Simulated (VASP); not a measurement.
# Os (Im-3m) in VASP: single point with LDA

Aim: the single point of Os with LDA.

Everything below comes from runs of VASP 6.6.1. Logs are shortened: lines on timing, memory, paths and dates and some standing lists are left out, and cuts for length are marked.

## Step 1: The cell of the first run

It takes space group Im-3m (No. 229, cubic). The conventional cell has a = 3.024 Å, b = 3.024 Å, c = 3.024 Å, α = 90.00°, β = 90.00°, γ = 90.00°. Os (site symmetry m-3m) has 14 Os at 2.62 to 3.02 Å within 3.5 Å.

This isn't the form of Os at room conditions, which is hcp.

## Step 2: Single point, LDA

Input file INCAR:

```
PREC     = Accurate       # precision mode
ENCUT    = 600            # plane-wave cutoff, eV
EDIFF    = 1E-6           # SCF threshold, eV
ISMEAR   = -1             # smearing method
SIGMA    = 0.1            # smearing width, eV
LREAL    = F              # projectors in reciprocal space
LASPH    = T              # aspherical terms in the spheres
NELM     = 120            # most SCF steps
ALGO     = Normal         # electronic algorithm
ISIF     = 2              # what is computed and relaxed
LWAVE    = F              # write WAVECAR
LCHARG   = T              # write CHGCAR
GGA      = CA             # functional
LELF     = T              # ELF
LVHAR    = T            
NBANDS   = 10             # bands
GGA_COMPAT= F
```

Input file KPOINTS:

```
regular mesh
0
Gamma
  18 18 18
```

Input file POSCAR:

```
Os
1.0
   -1.5119637570      1.5119637570      1.5119637570
    1.5119637570     -1.5119637570      1.5119637570
    1.5119637570      1.5119637570     -1.5119637570
Os
1
Direct
    0.0000000000      0.0000000000      0.0000000000
```

Potentials or basis: VASP PAW LDA potentials, release 64 (Os).

Started as:

```console
$ cat potpaw_LDA.64/Os/POTCAR > POTCAR
$ mpirun -np 1 vasp_std > vasp.out
```

OUTCAR:

```text
PREC = Accurate
   ENCUT = 600
   EDIFF = 1E-6
   ISMEAR = -1
   LREAL = F
   LASPH = T
   NELM = 120
   ISIF = 2
   GGA = CA

 ion  position               nearest neighbor table
   1  0.000  0.000  0.000-

  LATTYP: Found a body centered cubic cell.
 ALAT       =     3.0239275140

  Lattice vectors:

 A1 = (  -1.5119637570,   1.5119637570,   1.5119637570)
 A2 = (   1.5119637570,  -1.5119637570,   1.5119637570)
 A3 = (   1.5119637570,   1.5119637570,  -1.5119637570)

Analysis of symmetry for initial positions (statically):
=====================================================================
 Subroutine PRICEL returns:
 Original cell was already a primitive cell.

 Routine SETGRP: Setting up the symmetry group for a
 body centered cubic supercell.

 Subroutine GETGRP returns: Found 48 space group operations
 (whereof 48 operations were pure point group operations)
 out of a pool of 48 trial point group operations.

The static configuration has the point symmetry O_h .

Analysis of symmetry for dynamics (positions and initial velocities):
=====================================================================
 Subroutine PRICEL returns:
 Original cell was already a primitive cell.

 Routine SETGRP: Setting up the symmetry group for a
 body centered cubic supercell.

 Subroutine GETGRP returns: Found 48 space group operations
 (whereof 48 operations were pure point group operations)
 out of a pool of 48 trial point group operations.

The dynamic configuration has the point symmetry O_h .

 Subroutine INISYM returns: Found 48 space group operations
 (whereof 48 operations are pure point group operations),
 and found     1 'primitive' translations

----------------------------------------------------------------------------------------

                                     Primitive cell

  volume of cell :      13.8256

  direct lattice vectors                    reciprocal lattice vectors
    -1.511963757  1.511963757  1.511963757     0.000000000  0.330695758  0.330695758
     1.511963757 -1.511963757  1.511963757     0.330695758  0.000000000  0.330695758
     1.511963757  1.511963757 -1.511963757     0.330695758  0.330695758  0.000000000

  length of vectors
     2.618798046  2.618798046  2.618798046     0.467674425  0.467674425  0.467674425

  position of ions in fractional coordinates (direct lattice)
     0.000000000  0.000000000  0.000000000

  ion indices of the primitive-cell ions
   primitive index   ion index
                 1           1

----------------------------------------------------------------------------------------

 KPOINTS: regular mesh

Automatic generation of k-mesh.
 Grid dimensions read from file:
 generate k-points for:   18   18   18

 Generating k-lattice:

  Cartesian coordinates                     Fractional coordinates (reciprocal lattice)
     0.000000000  0.018371987  0.018371987     0.055555556  0.000000000  0.000000000
     0.018371987  0.000000000  0.018371987     0.000000000  0.055555556  0.000000000
     0.018371987  0.018371987  0.000000000     0.000000000  0.000000000  0.055555556

  Length of vectors
     0.025981913  0.025981913  0.025981913

  Shift w.r.t. Gamma in fractional coordinates (k-lattice)
     0.000000000  0.000000000  0.000000000

 Subroutine IBZKPT returns following result:
 ===========================================

 Found    195 irreducible k-points:

 Following reciprocal coordinates:
            Coordinates               Weight
  0.000000  0.000000  0.000000      1.000000
  0.055556  0.000000  0.000000     12.000000
  0.111111  0.000000  0.000000     12.000000
  0.166667  0.000000  0.000000     12.000000
  0.222222  0.000000  0.000000     12.000000
  0.277778  0.000000  0.000000     12.000000
[... 16 lines left out ...]
  0.333333  0.111111  0.000000     48.000000
  0.388889  0.111111  0.000000     48.000000
 [... further k-points ...]
   k-points           NKPTS =    195   k-points in BZ     NKDIM =    195   number of bands    NBANDS=     10
   number of dos      NEDOS =    301   number of ions     NIONS =      1
   total plane-waves  NPLWV =  13824
   dimension x,y,z NGX =    24 NGY =   24 NGZ =   24
   dimension x,y,z NGXF=    48 NGYF=   48 NGZF=   48
   ions per type =               1
   NGX,Y,Z   is equivalent  to a cutoff of  15.24, 15.24, 15.24 a.u.
   NGXF,Y,Z  is equivalent  to a cutoff of  30.47, 30.47, 30.47 a.u.
 SYSTEM =  unknown system
   PREC   = accura    normal or accurate (medium, high low for compatibility)
   ISTART =      0    job   : 0-new  1-cont  2-samecut
   ICHARG =      2    charge: 1-file 2-atom 10-const
   ISPIN  =      1    spin polarized calculation?
   LNONCOLLINEAR =      F non collinear calculations
   LSORBIT =      F    spin-orbit coupling
   LASPH  =      T    aspherical Exc in radial PAW
   ENCUT  =  600.0 eV  44.10 Ry    6.64 a.u.   5.23  5.23  5.23*2*pi/ulx,y,z
   NELM   =    120;   NELMIN=  2; NELMDL= -5     # of ELM steps
   EDIFF  = 0.1E-05   stopping-criterion for ELM
   LREAL  =      F    real-space projection
   EDIFFG = 0.1E-04   stopping-criterion for IOM
   NSW    =      0    number of steps for IOM
   IBRION =     -1    ionic relax: 0-MD 1-quasi-New 2-CG
   NFREE  =      0    steps in history (QN), initial steepest desc. (CG)
   ISIF   =      2    stress and relaxation
   ISYM   =      2    0-nonsym 1-usesym 2-fastsym
   POTIM  = 0.5000    time-step for ionic-motion
   TEBEG  =    0.0;   TEEND  =   0.0 temperature during run
   PSTRESS=    0.0 pullay stress
   NELECT =       8.0000    total number of electrons
   NUPDOWN=      -1.0000    fix difference up-down
   EMIN   =  10.00;   EMAX   =-10.00  energy-range for DOS
   EFERMI =   0.00;   METHOD = LEGACY
   ISMEAR =    -1;   SIGMA  =   0.10  broadening in eV -4-tet -1-fermi 0-gaus
   EFERMI_NEDOS =   21; number of points for ismear=-14 and -15
   IALGO  =     38    algorithm
   IMIX   =      4    mixing-type and parameters
     AMIX     =   0.40;   BMIX     =  1.00
     AMIX_MAG =   1.60;   BMIX_MAG =  1.00
  volume/ion in A,a.u.               =      13.83        93.30
  Fermi-wavevector in a.u.,A,eV,Ry     =   1.364196  2.577957 25.320861  1.861031
  Thomas-Fermi vector in A             =   2.490533
   LORBIT       =      0    0 simple, 1 ext, 2 COOP (PROOUT), +10 PAW based schemes
   GGA     = CA    functional components
   LHFCALC =     F    Hartree Fock is set to
   AEXX    =    0.0000 exact exchange contribution
   IVDW    =     0    specifies the selected vdW correction
   LEPSILON=     F    determine dielectric tensor
   LRPA    =     F    only Hartree local field effects (RPA)
 non-spin polarized calculation
  energy-cutoff  :      600.00
  volume of cell :       13.83
 maximum number of plane-waves:       474
 NGX is ok and might be reduce to    24

 number of electron       8.0000000 magnetization

 Free energy of the ion-electron system (eV)
  ---------------------------------------------------
  ext. energy  EPLUGINS =         0.00000000
  ---------------------------------------------------
  free energy    TOTEN  =       -11.74026078 eV

  energy without entropy =      -11.69991516  energy(sigma->0) =      -11.72008797

 E-fermi :   9.8663     XC(G=0): -14.2366

 val. band max:        9.8658335768   @ k =   0.4444   0.0000   0.0000
 cond. band min:       9.8761308352   @ k =   0.2778   0.2222   0.0556
 fundamental gap:      0.0102972584
 Fermi energy:         9.8662664756

 k-point     1 :       0.0000    0.0000    0.0000
  band No.  band energies     occupation
      1      -1.4037      2.00000
      2       6.2867      2.00000
      3       6.2867      2.00000
      4       6.2867      2.00000
      5       9.7600      1.48639
      6       9.7600      1.48639
      7      26.1794      0.00000
      8      26.1794      0.00000
      9      26.1794      0.00000
     10      38.7484      0.00000

 k-point     2 :       0.0556    0.0000    0.0000
  band No.  band energies     occupation
      1      -1.2476      2.00000
      2       6.2050      2.00000
      3       6.2784      2.00000
      4       6.4334      2.00000
      5       9.6387      1.81368
      6       9.7646      1.46851
      7      26.2942      0.00000
      8      26.4361      0.00000
      9      26.4849      0.00000
     10      37.1275      0.00000

 k-point     3 :       0.1111    0.0000    0.0000
  band No.  band energies     occupation
      1      -0.7965      2.00000
      2       5.9770      2.00000
      3       6.2347      2.00000
      4       6.8678      2.00000
      5       9.3650      1.98678
      6       9.7828      1.39450
      7      26.5612      0.00000
      8      27.1865      0.00000
      9      27.2364      0.00000
     10      35.0573      0.00000

 k-point     4 :       0.1667    0.0000    0.0000
  band No.  band energies     occupation
      1      -0.1086      2.00000
      2       5.6467      2.00000
      3       6.1289      2.00000
      4       7.5731      2.00000
      5       9.1370      1.99864
      6       9.8254      1.20152
      7      26.7008      0.00000
      8      27.8638      0.00000
      9      28.3784      0.00000
     10      33.6449      0.00000
[... 222 lines left out ...]
 k-point    22 :       0.2778    0.1111    0.0000
  band No.  band energies     occupation
      1       2.1760      2.00000
      2       4.6439      2.00000
      3       6.1653      2.00000
      4       9.2041      1.99734
      5      10.3909      0.01047
      6      11.7227      0.00000
      7      23.2085      0.00000
      8      25.0147      0.00000
      9      29.4980      0.00000
     10      32.3087      0.00000

 k-point    23 :       0.3333    0.1111    0.0000
  band No.  band energies     occupation
      1       2.2281      2.00000
      2       4.4135      2.00000
      3       7.0329      2.00000
      4       9.4833      1.95749
      5      10.5585      0.00197
      6      13.0289      0.00000
      7      21.3012      0.00000
      8      23.9347      0.00000
      9      28.1548      0.00000
     10      33.9275      0.00000

 k-point    24 :       0.3889    0.1111    0.0000
  band No.  band energies     occupation
      1       2.1653      2.00000
      2       4.2718      2.00000
      3       7.8606      2.00000
      4       9.5686      1.90305
      5      10.8673      0.00009
      6      14.0808      0.00000
      7      19.7143      0.00000
      8      23.2715      0.00000
      9      27.1223      0.00000
     10      34.6244      0.00000

 [... further k-points ...]
[... 5 lines left out ...]
  --------------------------------------------------------------------------------------
  -------------------------------------------------------------------------------------
  Total        0.9695696      0.9695696      0.9695696      0.0000000      0.0000000      0.0000000
  in kB      112.3583747    112.3583747    112.3583747      0.0000000      0.0000000      0.0000000
  external PRESSURE =     112.3583747 kB  Pullay stress =       0.0000000 kB

 VOLUME and BASIS-vectors are now :
 -----------------------------------------------------------------------------
  energy-cutoff  :      600.00
  volume of cell :       13.83
      direct lattice vectors                 reciprocal lattice vectors
    -1.511963757  1.511963757  1.511963757     0.000000000  0.330695758  0.330695758
     1.511963757 -1.511963757  1.511963757     0.330695758  0.000000000  0.330695758
     1.511963757  1.511963757 -1.511963757     0.330695758  0.330695758  0.000000000

 POSITION                                       TOTAL-FORCE (eV/Angst)
 -----------------------------------------------------------------------------------
      0.00000      0.00000      0.00000         0.000000      0.000000     -0.000000
 -----------------------------------------------------------------------------------
    total drift:                               -0.000000      0.000000      0.000000

  FREE ENERGIE OF THE ION-ELECTRON SYSTEM (eV)
  ---------------------------------------------------
  free  energy   TOTEN  =       -11.7402607837 eV

  energy  without entropy=      -11.6999151588  energy(sigma->0) =      -11.72008797
```

It took 36 s on 1 thread of Intel Xeon 8481C, shared host; peak memory 0.16 GiB.

What came out:

* Free energy: -11.7403 eV
* Pressure: 11.2 GPa
* Band gap on the k mesh: zero (bands 4 and 5 overlap by 4.96 eV)

Levels at points of the mesh, in eV from the Fermi level:
```csv
k point,band 1,band 2,band 3,band 4,band 5,band 6,band 7,band 8,band 9
"(0.00, 0.00, 0.00)",-11.27,-3.58,-3.58,-3.58,-0.11,-0.11,16.31,16.31,16.31
"(0.50, 0.00, 0.00)",-8.16,-5.78,-0.23,-0.11,0.60,3.51,9.62,12.57,17.63
"(0.50, 0.50, 0.50)",-7.82,-7.82,2.61,2.61,2.61,8.20,8.20,8.20,16.22
```

Caveat: the cell stands under pressure; spin-orbit coupling is left out, which moves the levels of the heavy elements.
